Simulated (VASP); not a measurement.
Here is a VASP 6.6.1 calculation.

The input INCAR:

```
SYSTEM = Ru
PREC = Accurate
ENCUT = 400
EDIFF = 1E-8
ISMEAR = -1
SIGMA = 0.08
LREAL = .False.
LASPH = .True.
NELM = 120
ALGO = Normal
ISIF = 2
LWAVE = .False.
LCHARG = .False.
GGA = PE
LEFG = .True.
NBANDS = 13
GGA_COMPAT = .False.
```

KPOINTS

```
Automatic mesh
0
Gamma
  13 13 13
  0 0 0
```

POSCAR

```
Ru
1.0
    2.4689673597      0.0000000000      0.0000000000
    0.0000000000      2.4689673597      0.0000000000
    0.0000000000      0.0000000000      2.4689673597
Ru
1
Direct
    0.0000000000      0.0000000000      0.0000000000
```

Potentials or basis: VASP PAW PBE potentials, release 64 (Ru_pv).

Run with:

```sh
$ cat potpaw_PBE.64/Ru_pv/POTCAR > POTCAR
$ mpirun -np 1 vasp_std > vasp.out
```

(1) Estimate the band gap on the k mesh.

(2) Estimate the pressure.

Answers

(1) zero (band 7 reaches 15.03 eV, above the bottom of band 8 at 10.31 eV).

(2) 12.1 GPa.

Caveat: without QUAD_EFG the Cq values of the log hold for a quadrupole moment of 1 mb, not for the nuclei.

The VASP run behind this needed 3 s of wall time on one MPI rank of Intel Xeon 6975P-C (Granite Rapids). The host was shared with other jobs, which can slow a run.
